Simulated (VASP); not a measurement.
Wanted: the native input for a VASP 6.6.1 run.

```yaml
Task: single point
Functional: PBE
Potentials_or_basis: VASP PAW PBE potentials, release 64 (Sb, O)
Cutoff: 600 eV
k_mesh: 5 × 5 × 1
Occupations: gaussian, width 0.2 eV
Spin: no spin polarisation
Dipole_correction: no
Further_INCAR_settings: ALGO = Normal; EDIFF = 1e-06; NBANDS = 34
```

The structure of Sb2O lies in POSCAR:

```
Sb2O
1.0
    3.7885193714      0.0000000000      0.0000000000
   -1.8942596857      3.2809540184      0.0000000000
    0.0000000000      0.0000000000     16.9072227150
Sb O
6 3
Direct
    0.0000000000      0.0000000000      0.2801495067
    0.3333333333      0.6666666667      0.3876482778
    0.3333333333      0.6666666667      0.0840984682
    0.6666666667      0.3333333333      0.9159015318
    0.0000000000      0.0000000000      0.7198504933
    0.6666666667      0.3333333333      0.6123517222
    0.6666666667      0.3333333333      0.1311712854
    0.3333333333      0.6666666667      0.8688287146
    0.0000000000      0.0000000000      0.0000000000
```

The input as run:

INCAR

```
ALGO = Normal ; EDIFF = 1E-6
ENCUT = 600 ; GGA = PE
GGA_COMPAT = False ; ISIF = 2
ISMEAR = 0 ; LASPH = True
LCHARG = True ; LELF = True
LREAL = False ; LVHAR = True
LWAVE = False ; NBANDS = 34
NELM = 120 ; PREC = Accurate
SIGMA = 0.2
```

KPOINTS

```
k-points
0
Gamma
  5 5 1
```

Potentials or basis: VASP PAW PBE potentials, release 64 (Sb, O).

Launch:

```console
$ cat potpaw_PBE.64/Sb/POTCAR potpaw_PBE.64/O/POTCAR > POTCAR
$ mpirun -np 1 vasp_std > vasp.out
```

It gave:

```json
{
 "Pressure": "0.0 GPa",
 "Largest force": "0.107 eV/Å",
 "Band gap on the k mesh": "zero (bands 24 and 25 overlap by 0.49 eV)"
}
```

Caveat: the k points lie up to 0.38 Å⁻¹ apart; spin-orbit coupling is left out, which moves the levels of the heavy elements.

Wall time 52 s on 1 thread of Intel Xeon 8481C, on a shared host, peak memory 0.35 GiB.
